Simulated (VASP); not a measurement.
# Mg2GeN3 (P6/mmm) in VASP: single point with PBE

Aim: the single point of Mg2GeN3 with PBE.

All numbers are computed with VASP 6.6.1; they aren't measurements. Logs are shortened: lines on timing, memory, paths and dates and some standing lists are left out, and cuts for length are marked.

## (1) The cell of the first run

Symmetry: P6/mmm, No. 191, hexagonal system. The conventional cell has a = 3.784 Å, b = 3.784 Å, c = 9.020 Å, α = 90.00°, β = 90.00°, γ = 120.00°. Mg (site symmetry 6mm) has 1 N at 1.89 Å within 2.5 Å. Within 2.9 Å of Ge (site symmetry 6/mmm) lie 6 N at 2.18 Å and 2 Mg at 2.62 Å. N (site symmetry -6m2) has 3 N at 2.18 Å and 3 Ge at 2.18 Å within 2.9 Å. Within 2.5 Å of N (site symmetry 6/mmm) lie 2 Mg at 1.89 Å.

The cell was generated, and may not be a known phase.

## (2) Single point, PBE

The input, INCAR:

```
SYSTEM = Mg2GeN3
PREC = Accurate ; ENCUT = 600
EDIFF = 1E-6 ; ISMEAR = 0
SIGMA = 0.2 ; LREAL = .False.
LASPH = .True. ; NELM = 120
ALGO = Normal ; ISIF = 2
LWAVE = .False. ; LCHARG = .False.
GGA = PE ; NBANDS = 26
GGA_COMPAT = .False.
```

The input, KPOINTS:

```
regular mesh
0
Gamma
  5 5 2
  0 0 0
```

The input, POSCAR:

```
Mg2GeN3
1.0
    3.7838274388     -0.0000000031      0.0000000000
   -1.8919137167      3.2768906870      0.0000000000
    0.0000000000      0.0000000000      9.0197509082
Mg Ge N
2 1 3
Direct
    0.0000000000      0.0000000000      0.2909768297
    0.0000000000      0.0000000000      0.7090231703
    0.0000000000      0.0000000000      0.0000000000
    0.3333333333      0.6666666667      0.0000000000
    0.6666666667      0.3333333333      0.0000000000
    0.0000000000      0.0000000000      0.5000000000
```

Potentials or basis: VASP PAW PBE potentials, release 64 (Mg, Ge_d, N).

On the command line:

```
$ cat potpaw_PBE.64/Mg/POTCAR potpaw_PBE.64/Ge_d/POTCAR potpaw_PBE.64/N/POTCAR > POTCAR
$ mpirun -np 1 vasp_std > vasp.out
```

OUTCAR:

```text
SYSTEM = Mg2GeN3
   PREC = Accurate
   ENCUT = 600
   EDIFF = 1E-6
   ISMEAR = 0
   LREAL = .False.
   LASPH = .True.
   NELM = 120
   ISIF = 2
   GGA = PE

 ion  position               nearest neighbor table
   1  0.000  0.000  0.291-   6 1.89   3 2.62
   2  0.000  0.000  0.709-   6 1.89   3 2.62
   3  0.000  0.000  0.000-   4 2.18   5 2.18   4 2.18   5 2.18   5 2.18   4 2.18   1 2.62   2 2.62

   4  0.333  0.667  0.000-   3 2.18   3 2.18   3 2.18
   5  0.667  0.333  0.000-   3 2.18   3 2.18   3 2.18
   6  0.000  0.000  0.500-   1 1.89   2 1.89

  LATTYP: Found a hexagonal cell.
 ALAT       =     3.7838274388
 C/A-ratio  =     2.3837638090

  Lattice vectors:

 A1 = (   3.7838274388,  -0.0000000031,   0.0000000000)
 A2 = (  -1.8919137167,   3.2768906870,   0.0000000000)
 A3 = (   0.0000000000,   0.0000000000,   9.0197509082)

Analysis of symmetry for initial positions (statically):
=====================================================================
 Subroutine PRICEL returns:
 Original cell was already a primitive cell.

 Routine SETGRP: Setting up the symmetry group for a
 hexagonal supercell.

 Subroutine GETGRP returns: Found 24 space group operations
 (whereof 24 operations were pure point group operations)
 out of a pool of 24 trial point group operations.

The static configuration has the point symmetry D_6h.

Analysis of symmetry for dynamics (positions and initial velocities):
=====================================================================
 Subroutine PRICEL returns:
 Original cell was already a primitive cell.

 Routine SETGRP: Setting up the symmetry group for a
 hexagonal supercell.

 Subroutine GETGRP returns: Found 24 space group operations
 (whereof 24 operations were pure point group operations)
 out of a pool of 24 trial point group operations.

The dynamic configuration has the point symmetry D_6h.

 Subroutine INISYM returns: Found 24 space group operations
 (whereof 24 operations are pure point group operations),
 and found     1 'primitive' translations

----------------------------------------------------------------------------------------

                                     Primitive cell

  volume of cell :     111.8376

  direct lattice vectors                    reciprocal lattice vectors
     3.783827439 -0.000000003  0.000000000     0.264282665  0.152583668  0.000000000
    -1.891913717  3.276890687  0.000000000     0.000000000  0.305167336  0.000000000
     0.000000000  0.000000000  9.019750908     0.000000000  0.000000000  0.110867807

  length of vectors
     3.783827439  3.783827439  9.019750908     0.305167336  0.305167336  0.110867807

  position of ions in fractional coordinates (direct lattice)
     0.000000000  0.000000000  0.290976830
     0.000000000  0.000000000  0.709023170
     0.000000000  0.000000000  0.000000000
     0.333333333  0.666666667  0.000000000
     0.666666667  0.333333333  0.000000000
     0.000000000  0.000000000  0.500000000

  ion indices of the primitive-cell ions
   primitive index   ion index
                 1           1
                 2           2
                 3           3
                 4           4
                 5           5
                 6           6

----------------------------------------------------------------------------------------

 KPOINTS: regular mesh

Automatic generation of k-mesh.
 Grid dimensions read from file:
 generate k-points for:    5    5    2

 Generating k-lattice:

  Cartesian coordinates                     Fractional coordinates (reciprocal lattice)
     0.052856533  0.030516734  0.000000000     0.200000000  0.000000000  0.000000000
     0.000000000  0.061033467  0.000000000     0.000000000  0.200000000  0.000000000
     0.000000000  0.000000000  0.055433903     0.000000000  0.000000000  0.500000000

  Length of vectors
     0.061033467  0.061033467  0.055433903

  Shift w.r.t. Gamma in fractional coordinates (k-lattice)
     0.000000000  0.000000000  0.000000000

 Subroutine IBZKPT returns following result:
 ===========================================

 Found     10 irreducible k-points:

 Following reciprocal coordinates:
            Coordinates               Weight
  0.000000  0.000000  0.000000      1.000000
  0.200000  0.000000  0.000000      6.000000
  0.400000 -0.000000  0.000000      6.000000
  0.200000  0.200000  0.000000      6.000000
  0.400000  0.200000  0.000000      6.000000
  0.000000  0.000000  0.500000      1.000000
  0.200000  0.000000  0.500000      6.000000
  0.400000 -0.000000  0.500000      6.000000
  0.200000  0.200000  0.500000      6.000000
  0.400000  0.200000  0.500000      6.000000
   k-points           NKPTS =     10   k-points in BZ     NKDIM =     10   number of bands    NBANDS=     26
   number of dos      NEDOS =    301   number of ions     NIONS =      6
   total plane-waves  NPLWV =  64800
   dimension x,y,z NGX =    30 NGY =   30 NGZ =   72
   dimension x,y,z NGXF=    60 NGYF=   60 NGZF=  144
   ions per type =               2   1   3
   NGX,Y,Z   is equivalent  to a cutoff of  13.18, 13.18, 13.27 a.u.
   NGXF,Y,Z  is equivalent  to a cutoff of  26.36, 26.36, 26.54 a.u.
 SYSTEM =  Mg2GeN3
   PREC   = accura    normal or accurate (medium, high low for compatibility)
   ISTART =      0    job   : 0-new  1-cont  2-samecut
   ICHARG =      2    charge: 1-file 2-atom 10-const
   ISPIN  =      1    spin polarized calculation?
   LNONCOLLINEAR =      F non collinear calculations
   LSORBIT =      F    spin-orbit coupling
   LASPH  =      T    aspherical Exc in radial PAW
   ENCUT  =  600.0 eV  44.10 Ry    6.64 a.u.   7.56  7.56 18.01*2*pi/ulx,y,z
   NELM   =    120;   NELMIN=  2; NELMDL= -5     # of ELM steps
   EDIFF  = 0.1E-05   stopping-criterion for ELM
   LREAL  =      F    real-space projection
   EDIFFG = 0.1E-04   stopping-criterion for IOM
   NSW    =      0    number of steps for IOM
   IBRION =     -1    ionic relax: 0-MD 1-quasi-New 2-CG
   NFREE  =      0    steps in history (QN), initial steepest desc. (CG)
   ISIF   =      2    stress and relaxation
   ISYM   =      2    0-nonsym 1-usesym 2-fastsym
   POTIM  = 0.5000    time-step for ionic-motion
   TEBEG  =    0.0;   TEEND  =   0.0 temperature during run
   PSTRESS=    0.0 pullay stress
   NELECT =      33.0000    total number of electrons
   NUPDOWN=      -1.0000    fix difference up-down
   EMIN   =  10.00;   EMAX   =-10.00  energy-range for DOS
   EFERMI =   0.00;   METHOD = LEGACY
   ISMEAR =     0;   SIGMA  =   0.20  broadening in eV -4-tet -1-fermi 0-gaus
   EFERMI_NEDOS =   21; number of points for ismear=-14 and -15
   IALGO  =     38    algorithm
   IMIX   =      4    mixing-type and parameters
     AMIX     =   0.40;   BMIX     =  1.00
     AMIX_MAG =   1.60;   BMIX_MAG =  1.00
  volume/ion in A,a.u.               =      18.64       125.79
  Fermi-wavevector in a.u.,A,eV,Ry     =   1.089892  2.059598 16.161884  1.187865
  Thomas-Fermi vector in A             =   2.226105
   LORBIT       =      0    0 simple, 1 ext, 2 COOP (PROOUT), +10 PAW based schemes
   GGA     = PE    functional components
   LHFCALC =     F    Hartree Fock is set to
   AEXX    =    0.0000 exact exchange contribution
   IVDW    =     0    specifies the selected vdW correction
   LEPSILON=     F    determine dielectric tensor
   LRPA    =     F    only Hartree local field effects (RPA)
 non-spin polarized calculation
 Gauss-broadening in eV      SIGMA  =   0.20
  energy-cutoff  :      600.00
  volume of cell :      111.84
 maximum number of plane-waves:      3752
 NGX is ok and might be reduce to    30

 number of electron      33.0000010 magnetization

 Free energy of the ion-electron system (eV)
  ---------------------------------------------------
  ext. energy  EPLUGINS =         0.00000000
  ---------------------------------------------------
  free energy    TOTEN  =       -22.87968264 eV

  energy without entropy =      -22.76150297  energy(sigma->0) =      -22.82059280

 E-fermi :   1.8223     XC(G=0):  -8.6047

 val. band max:        1.7429862266   @ k =   0.4000  -0.0000   0.0000
 cond. band min:       1.9158532732   @ k =   0.2000   0.0000   0.5000
 fundamental gap:      0.1728670465
 Fermi energy:         1.8222819757

 k-point     1 :       0.0000    0.0000    0.0000
  band No.  band energies     occupation
      1     -22.8473      2.00000
      2     -22.7802      2.00000
      3     -22.7802      2.00000
      4     -22.7651      2.00000
      5     -22.7651      2.00000
      6     -15.1378      2.00000
[... 18 lines left out ...]
     25      10.4489      0.00000
     26      10.4489      0.00000

 k-point     2 :       0.2000    0.0000    0.0000
  band No.  band energies     occupation
      1     -22.8388      2.00000
      2     -22.7842      2.00000
      3     -22.7726      2.00000
      4     -22.7672      2.00000
      5     -22.7655      2.00000
      6     -14.7318      2.00000
[... 18 lines left out ...]
     25       9.1018      0.00000
     26       9.5934      0.00000

 k-point     3 :       0.4000   -0.0000    0.0000
  band No.  band energies     occupation
      1     -22.8289      2.00000
      2     -22.7874      2.00000
      3     -22.7706      2.00000
      4     -22.7661      2.00000
      5     -22.7602      2.00000
      6     -13.6224      2.00000
[... 166 lines left out ...]
 k-point     9 :       0.2000    0.2000    0.5000
  band No.  band energies     occupation
      1     -22.8280      2.00000
      2     -22.7864      2.00000
      3     -22.7693      2.00000
      4     -22.7666      2.00000
      5     -22.7658      2.00000
      6     -13.9514      2.00000
[... 18 lines left out ...]
     25       8.5973      0.00000
     26       8.9349      0.00000

 k-point    10 :       0.4000    0.2000    0.5000
  band No.  band energies     occupation
      1     -22.8218      2.00000
      2     -22.7837      2.00000
      3     -22.7703      2.00000
      4     -22.7676      2.00000
      5     -22.7657      2.00000
      6     -12.8904      2.00000
[... 18 lines left out ...]
     25       8.1587      0.00000
     26       9.6051      0.00000

------------------------ aborting loop because EDIFF is reached ----------------------------------------

  FORCE on cell =-STRESS in cart. coord.  units (eV):
  Direction    XX          YY          ZZ          XY          YZ          ZX
  --------------------------------------------------------------------------------------
  -------------------------------------------------------------------------------------
  Total        0.0572296      0.0572296      0.1861884      0.0000000      0.0000000     -0.0000000
  in kB        0.8198678      0.8198678      2.6673220      0.0000000      0.0000000     -0.0000000
  external PRESSURE =       1.4356859 kB  Pullay stress =       0.0000000 kB

 VOLUME and BASIS-vectors are now :
 -----------------------------------------------------------------------------
  energy-cutoff  :      600.00
  volume of cell :      111.84
      direct lattice vectors                 reciprocal lattice vectors
     3.783827439 -0.000000003  0.000000000     0.264282665  0.152583668  0.000000000
    -1.891913717  3.276890687  0.000000000     0.000000000  0.305167336  0.000000000
     0.000000000  0.000000000  9.019750908     0.000000000  0.000000000  0.110867807

 POSITION                                       TOTAL-FORCE (eV/Angst)
 -----------------------------------------------------------------------------------
      0.00000      0.00000      2.62454        -0.000000      0.000000     -0.028534
      0.00000      0.00000      6.39521         0.000000      0.000000      0.028534
      0.00000      0.00000      0.00000         0.000000      0.000000      0.000000
      0.00000      2.18459      0.00000         0.000000     -0.000000      0.000000
      1.89191      1.09230      0.00000        -0.000000      0.000000     -0.000000
      0.00000      0.00000      4.50988         0.000000      0.000000      0.000000
 -----------------------------------------------------------------------------------
    total drift:                               -0.000000      0.000000      0.000000

  FREE ENERGIE OF THE ION-ELECTRON SYSTEM (eV)
  ---------------------------------------------------
  free  energy   TOTEN  =       -22.8796826387 eV

  energy  without entropy=      -22.7615029658  energy(sigma->0) =      -22.82059280
```

Run time: 34 s. Hardware: 1 thread of Intel Xeon (Emerald Rapids), shared host; peak memory 0.26 GiB.

Results:

| Property | Result |
| --- | --- |
| Free energy | -22.8797 eV |
| Pressure | 0.1 GPa |
| Largest force | 0.029 eV/Å |
| Band gap on the k mesh | zero (an odd number of electrons rules out a gap without spin polarisation) |

Forces on the atoms (eV/Å):
```
Mg   0.000  0.000 -0.029
Mg   0.000  0.000  0.029
Ge   0.000  0.000  0.000
N    0.000  0.000  0.000
N    0.000  0.000  0.000
N    0.000  0.000  0.000
```

Levels at points of the mesh, in eV from the Fermi level:
```csv
k point,band 13,band 14,band 15,band 16,band 17,band 18,band 19,band 20
"(0.00, 0.00, 0.00)",-2.84,-2.61,-2.61,-0.77,0.21,0.21,0.36,0.98
"(0.00, 0.00, 0.50)",-2.79,-2.61,-2.61,-0.21,0.21,0.21,0.36,0.60
```

Caveat: the k points lie up to 0.38 Å⁻¹ apart, too coarse for converged energies and pressures of a metal; an odd number of electrons without spin polarisation forces a metal; a magnetic or distorted state may lie lower.

The gap in the log of VASP goes by the Fermi energy; the results here count the filled bands.